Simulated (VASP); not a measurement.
# CuI (F-43m) in VASP: settings compared

CuI is run at these levels: PBE, r2SCAN, HSE06; tasks: single point.

Everything below comes from runs of VASP 6.6.1. Logs are shortened: lines on timing, memory, paths and dates and some standing lists are left out, and cuts for length are marked.

### Step 1. The cell of the first run

It takes space group F-43m (No. 216, cubic). Conventional cell: a = 6.024 Å, b = 6.024 Å, c = 6.024 Å, α = 90.00°, β = 90.00°, γ = 90.00°. Within 3.4 Å of Cu (site symmetry -43m) lie 4 I at 2.61 Å. I (site symmetry -43m) has 4 Cu at 2.61 Å within 3.4 Å.

### Step 2. Single point, PBE

The input, INCAR:

```
  PREC = Accurate
  ENCUT = 520
  EDIFF = 1E-6
  ISMEAR = 1
  SIGMA = 0.05
  LREAL = False
  LASPH = True
  NELM = 80
  ALGO = Normal
  ISIF = 2
  LWAVE = False
  LCHARG = False
  GGA = PE
  NBANDS = 16
```

The input, KPOINTS:

```
Automatic mesh
0
Gamma
  6 6 6
```

The input, POSCAR:

```
CuI
1.0
    0.0000000000      3.0120429050      3.0120429050
    3.0120429050      0.0000000000      3.0120429050
    3.0120429050      3.0120429050      0.0000000000
Cu I
1 1
Direct
    0.2500000000      0.2500000000      0.2500000000
    0.0000000000      0.0000000000      0.0000000000
```

Potentials or basis: VASP PAW PBE potentials, release 64 (Cu, I).

Run with:

```sh
> cat potpaw_PBE.64/Cu/POTCAR potpaw_PBE.64/I/POTCAR > POTCAR
> mpirun -np 1 vasp_std > vasp.out
```

OUTCAR:

```text
PREC = Accurate
   ENCUT = 520
   EDIFF = 1E-6
   ISMEAR = 1
   LREAL = False
   LASPH = True
   NELM = 80
   ISIF = 2
   GGA = PE

 ion  position               nearest neighbor table
   1  0.250  0.250  0.250-   2 2.61   2 2.61   2 2.61   2 2.61
   2  0.000  0.000  0.000-   1 2.61   1 2.61   1 2.61   1 2.61

  LATTYP: Found a face centered cubic cell.
 ALAT       =     6.0240858100

  Lattice vectors:

 A1 = (   0.0000000000,   3.0120429050,   3.0120429050)
 A2 = (   3.0120429050,   0.0000000000,   3.0120429050)
 A3 = (   3.0120429050,   3.0120429050,   0.0000000000)

Analysis of symmetry for initial positions (statically):
=====================================================================
 Subroutine PRICEL returns:
 Original cell was already a primitive cell.

 Routine SETGRP: Setting up the symmetry group for a
 face centered cubic supercell.

 Subroutine GETGRP returns: Found 24 space group operations
 (whereof 24 operations were pure point group operations)
 out of a pool of 48 trial point group operations.

The static configuration has the point symmetry T_d .

Analysis of symmetry for dynamics (positions and initial velocities):
=====================================================================
 Subroutine PRICEL returns:
 Original cell was already a primitive cell.

 Routine SETGRP: Setting up the symmetry group for a
 face centered cubic supercell.

 Subroutine GETGRP returns: Found 24 space group operations
 (whereof 24 operations were pure point group operations)
 out of a pool of 48 trial point group operations.

The dynamic configuration has the point symmetry T_d .

 Subroutine INISYM returns: Found 24 space group operations
 (whereof 24 operations are pure point group operations),
 and found     1 'primitive' translations

----------------------------------------------------------------------------------------

                                     Primitive cell

  volume of cell :      54.6529

  direct lattice vectors                    reciprocal lattice vectors
     0.000000000  3.012042905  3.012042905    -0.166000291  0.166000291  0.166000291
     3.012042905  0.000000000  3.012042905     0.166000291 -0.166000291  0.166000291
     3.012042905  3.012042905  0.000000000     0.166000291  0.166000291 -0.166000291

  length of vectors
     4.259671927  4.259671927  4.259671927     0.287520939  0.287520939  0.287520939

  position of ions in fractional coordinates (direct lattice)
     0.250000000  0.250000000  0.250000000
     0.000000000  0.000000000  0.000000000

  ion indices of the primitive-cell ions
   primitive index   ion index
                 1           1
                 2           2

----------------------------------------------------------------------------------------

 KPOINTS: Automatic mesh

Automatic generation of k-mesh.
 Grid dimensions read from file:
 generate k-points for:    6    6    6

 Generating k-lattice:

  Cartesian coordinates                     Fractional coordinates (reciprocal lattice)
    -0.027666715  0.027666715  0.027666715     0.166666667  0.000000000  0.000000000
     0.027666715 -0.027666715  0.027666715     0.000000000  0.166666667  0.000000000
     0.027666715  0.027666715 -0.027666715     0.000000000  0.000000000  0.166666667

  Length of vectors
     0.047920156  0.047920156  0.047920156

  Shift w.r.t. Gamma in fractional coordinates (k-lattice)
     0.000000000  0.000000000  0.000000000

 Subroutine IBZKPT returns following result:
 ===========================================

 Found     16 irreducible k-points:

 Following reciprocal coordinates:
            Coordinates               Weight
  0.000000  0.000000  0.000000      1.000000
  0.166667  0.000000  0.000000      8.000000
  0.333333  0.000000  0.000000      8.000000
  0.500000  0.000000  0.000000      4.000000
  0.166667  0.166667  0.000000      6.000000
  0.333333  0.166667  0.000000     24.000000
[... 8 lines left out ...]
 -0.333333  0.333333  0.166667     24.000000
 -0.333333  0.500000  0.166667     12.000000
   k-points           NKPTS =     16   k-points in BZ     NKDIM =     16   number of bands    NBANDS=     16
   number of dos      NEDOS =    301   number of ions     NIONS =      2
   total plane-waves  NPLWV =  32768
   dimension x,y,z NGX =    32 NGY =   32 NGZ =   32
   dimension x,y,z NGXF=    64 NGYF=   64 NGZF=   64
   ions per type =               1   1
   NGX,Y,Z   is equivalent  to a cutoff of  12.49, 12.49, 12.49 a.u.
   NGXF,Y,Z  is equivalent  to a cutoff of  24.98, 24.98, 24.98 a.u.
 SYSTEM =  unknown system
   PREC   = accura    normal or accurate (medium, high low for compatibility)
   ISTART =      0    job   : 0-new  1-cont  2-samecut
   ICHARG =      2    charge: 1-file 2-atom 10-const
   ISPIN  =      1    spin polarized calculation?
   LNONCOLLINEAR =      F non collinear calculations
   LSORBIT =      F    spin-orbit coupling
   LASPH  =      T    aspherical Exc in radial PAW
   ENCUT  =  520.0 eV  38.22 Ry    6.18 a.u.   7.92  7.92  7.92*2*pi/ulx,y,z
   NELM   =     80;   NELMIN=  2; NELMDL= -5     # of ELM steps
   EDIFF  = 0.1E-05   stopping-criterion for ELM
   LREAL  =      F    real-space projection
   EDIFFG = 0.1E-04   stopping-criterion for IOM
   NSW    =      0    number of steps for IOM
   IBRION =     -1    ionic relax: 0-MD 1-quasi-New 2-CG
   NFREE  =      0    steps in history (QN), initial steepest desc. (CG)
   ISIF   =      2    stress and relaxation
   ISYM   =      2    0-nonsym 1-usesym 2-fastsym
   POTIM  = 0.5000    time-step for ionic-motion
   TEBEG  =    0.0;   TEEND  =   0.0 temperature during run
   PSTRESS=    0.0 pullay stress
   NELECT =      18.0000    total number of electrons
   NUPDOWN=      -1.0000    fix difference up-down
   EMIN   =  10.00;   EMAX   =-10.00  energy-range for DOS
   EFERMI =   0.00;   METHOD = LEGACY
   ISMEAR =     1;   SIGMA  =   0.05  broadening in eV -4-tet -1-fermi 0-gaus
   EFERMI_NEDOS =   21; number of points for ismear=-14 and -15
   IALGO  =     38    algorithm
   IMIX   =      4    mixing-type and parameters
     AMIX     =   0.40;   BMIX     =  1.00
     AMIX_MAG =   1.60;   BMIX_MAG =  1.00
  volume/ion in A,a.u.               =      27.33       184.41
  Fermi-wavevector in a.u.,A,eV,Ry     =   1.130562  2.136453 17.390575  1.278171
  Thomas-Fermi vector in A             =   2.267259
   LORBIT       =      0    0 simple, 1 ext, 2 COOP (PROOUT), +10 PAW based schemes
   GGA     = PE    functional components
   LHFCALC =     F    Hartree Fock is set to
   AEXX    =    0.0000 exact exchange contribution
   IVDW    =     0    specifies the selected vdW correction
   LEPSILON=     F    determine dielectric tensor
   LRPA    =     F    only Hartree local field effects (RPA)
 non-spin polarized calculation
 Methfessel and Paxton  Order N= 1 SIGMA  =   0.05
  energy-cutoff  :      520.00
  volume of cell :       54.65
 maximum number of plane-waves:      1488
   NGX = 15   NGY = 15   NGZ = 15

 number of electron      18.0000016 magnetization

 Free energy of the ion-electron system (eV)
  ---------------------------------------------------
  ext. energy  EPLUGINS =         0.00000000
  ---------------------------------------------------
  free energy    TOTEN  =        -5.55436408 eV

  energy without entropy =       -5.55440434  energy(sigma->0) =       -5.55437750

 E-fermi :   4.6845     XC(G=0):  -9.0260

 val. band max:        4.6423819244   @ k =   0.0000   0.0000   0.0000
 cond. band min:       5.8371661445   @ k =   0.0000   0.0000   0.0000
 fundamental gap:      1.1947842201
 Fermi energy:         4.6844754595

 k-point     1 :       0.0000    0.0000    0.0000
  band No.  band energies     occupation
      1      -9.4698      2.00000
      2       0.9160      2.00000
      3       0.9160      2.00000
      4       0.9160      2.00000
      5       2.7108      2.00000
      6       2.7108      2.00000
[... 8 lines left out ...]
     15      14.2539      0.00000
     16      14.2539      0.00000

 k-point     2 :       0.1667    0.0000    0.0000
  band No.  band energies     occupation
      1      -9.3388      2.00000
      2       0.4104      2.00000
      3       0.9267      2.00000
      4       0.9267      2.00000
      5       2.7015      2.00000
      6       2.7015      2.00000
[... 8 lines left out ...]
     15      13.3958      0.00000
     16      13.8062      0.00000

 k-point     3 :       0.3333    0.0000    0.0000
  band No.  band energies     occupation
      1      -9.0503      2.00000
      2      -0.5782      2.00000
      3       0.9406      2.00000
      4       0.9406      2.00000
      5       2.7125      2.00000
      6       2.7125      2.00000
[... 8 lines left out ...]
     15      13.8901      0.00000
     16      13.8901      0.00000

 k-point     4 :       0.5000    0.0000    0.0000
  band No.  band energies     occupation
      1      -8.8896      2.00000
      2      -1.0584      2.00000
      3       0.9434      2.00000
      4       0.9434      2.00000
      5       2.7395      2.00000
      6       2.7395      2.00000
[... 8 lines left out ...]
     15      15.5679      0.00000
     16      15.5679      0.00000
[... 172 lines left out ...]
 k-point    14 :       0.5000    0.3333    0.1667
  band No.  band energies     occupation
      1      -8.8509      2.00000
      2      -0.5956      2.00000
      3       0.4321      2.00000
      4       0.8773      2.00000
      5       2.6473      2.00000
      6       2.7285      2.00000
[... 8 lines left out ...]
     15      15.6603      0.00000
     16      16.7645      0.00000

 k-point    15 :      -0.3333    0.3333    0.1667
  band No.  band energies     occupation
      1      -8.7409      2.00000
      2      -0.6472      2.00000
      3       0.1303      2.00000
      4       0.8380      2.00000
      5       2.6156      2.00000
      6       2.7121      2.00000
[... 8 lines left out ...]
     15      15.8412      0.00000
     16      16.5001      0.00000

 k-point    16 :      -0.3333    0.5000    0.1667
  band No.  band energies     occupation
      1      -8.6893      2.00000
      2      -0.7470      2.00000
      3       0.2751      2.00000
      4       0.7465      2.00000
      5       2.6641      2.00000
      6       2.6643      2.00000
[... 8 lines left out ...]
     15      16.2352      0.00000
     16      16.7741      0.00000

------------------------ aborting loop because EDIFF is reached ----------------------------------------

  FORCE on cell =-STRESS in cart. coord.  units (eV):
  Direction    XX          YY          ZZ          XY          YZ          ZX
  --------------------------------------------------------------------------------------
  -------------------------------------------------------------------------------------
  Total        0.3948556      0.3948556      0.3948556      0.0000000     -0.0000000      0.0000000
  in kB       11.5753846     11.5753846     11.5753846      0.0000000     -0.0000000      0.0000000
  external PRESSURE =      11.5753846 kB  Pullay stress =       0.0000000 kB

 VOLUME and BASIS-vectors are now :
 -----------------------------------------------------------------------------
  energy-cutoff  :      520.00
  volume of cell :       54.65
      direct lattice vectors                 reciprocal lattice vectors
     0.000000000  3.012042905  3.012042905    -0.166000291  0.166000291  0.166000291
     3.012042905  0.000000000  3.012042905     0.166000291 -0.166000291  0.166000291
     3.012042905  3.012042905  0.000000000     0.166000291  0.166000291 -0.166000291

 POSITION                                       TOTAL-FORCE (eV/Angst)
 -----------------------------------------------------------------------------------
      1.50602      1.50602      1.50602        -0.000000      0.000000      0.000000
      0.00000      0.00000      0.00000         0.000000     -0.000000     -0.000000
 -----------------------------------------------------------------------------------
    total drift:                                0.000001      0.000001      0.000001

  FREE ENERGIE OF THE ION-ELECTRON SYSTEM (eV)
  ---------------------------------------------------
  free  energy   TOTEN  =        -5.5543640761 eV

  energy  without entropy=       -5.5544043393  energy(sigma->0) =       -5.55437750
```

Run time: 16 s. Hardware: 1 thread of Intel Xeon Platinum 8259CL at 2.50GHz (Skylake/Cascade Lake), shared host; peak memory 0.17 GiB.

What came out:

- Free energy: -5.5544 eV
- Pressure: 1.2 GPa
- Band gap on the k mesh: 1.19 eV

Caveat: spin-orbit coupling is left out, which moves the levels of the heavy elements.

### Step 3. Single point, r2SCAN

POSCAR is that of step 2.

The input, INCAR.step1:

```
SYSTEM = CuI
PREC = Accurate
ENCUT = 520
ISMEAR = 0
SIGMA = 0.01
LREAL = .FALSE.
LASPH = .TRUE.
NELM = 60
NBANDS = 16
GGA = PE
ALGO = Normal
EDIFF = 1E-4
LWAVE = .TRUE.
LCHARG = .FALSE.
```

The input, INCAR.step2:

```
SYSTEM = CuI
PREC = Accurate
ENCUT = 520
EDIFF = 1E-7
ISMEAR = 0
SIGMA = 0.01
LREAL = .FALSE.
LASPH = .TRUE.
NELM = 60
ALGO = Normal
ISIF = 2
LWAVE = .FALSE.
LCHARG = .FALSE.
METAGGA = R2SCAN
LMIXTAU = .TRUE.
NBANDS = 16
ISTART = 1
```

The input, KPOINTS:

```
regular mesh
0
G
  6 6 6
  0 0 0
```

Potentials or basis: VASP PAW PBE potentials, release 64 (Cu, I).

Run with:

```sh
> cat potpaw_PBE.64/Cu/POTCAR potpaw_PBE.64/I/POTCAR > POTCAR
> cp INCAR.step1 INCAR
> mpirun -np 1 vasp_std > vasp.out
> cp INCAR.step2 INCAR
> mpirun -np 1 vasp_std > vasp.out
```

It took 62 s on 1 thread of Intel Xeon Platinum 8259CL at 2.50GHz (Skylake/Cascade Lake), shared host; peak memory 0.19 GiB.

Results (log left out):

| Quantity | Value |
| --- | --- |
| Free energy | -35.7937 eV |
| Pressure | 0.0 GPa |
| Band gap on the k mesh | 1.67 eV |

Levels at points of the mesh, in eV from the valence-band top:
| k point | band 5 | band 6 | band 7 | band 8 | band 9 | band 10 | band 11 | band 12 | band 13 | band 14 |
| --- | --- | --- | --- | --- | --- | --- | --- | --- | --- | --- |
| (0.00, 0.00, 0.00) | -1.92 | -1.92 | 0.00 | 0.00 | 0.00 | 1.67 | 5.22 | 5.22 | 5.22 | 8.68 |
| (0.50, 0.00, 0.00) | -1.89 | -1.89 | -1.85 | -0.74 | -0.74 | 2.57 | 5.73 | 5.73 | 7.75 | 9.76 |
| (0.50, 0.50, 0.00) | -1.96 | -1.84 | -1.82 | -1.57 | -1.57 | 2.90 | 3.17 | 9.94 | 10.51 | 10.51 |

Caveat: the PAW data sets were made with another functional, which shifts forces and pressure a little; spin-orbit coupling is left out, which moves the levels of the heavy elements. r2SCAN opens gaps a little over a GGA but as a rule still falls short of measured ones.

[end of part 1 of 2]
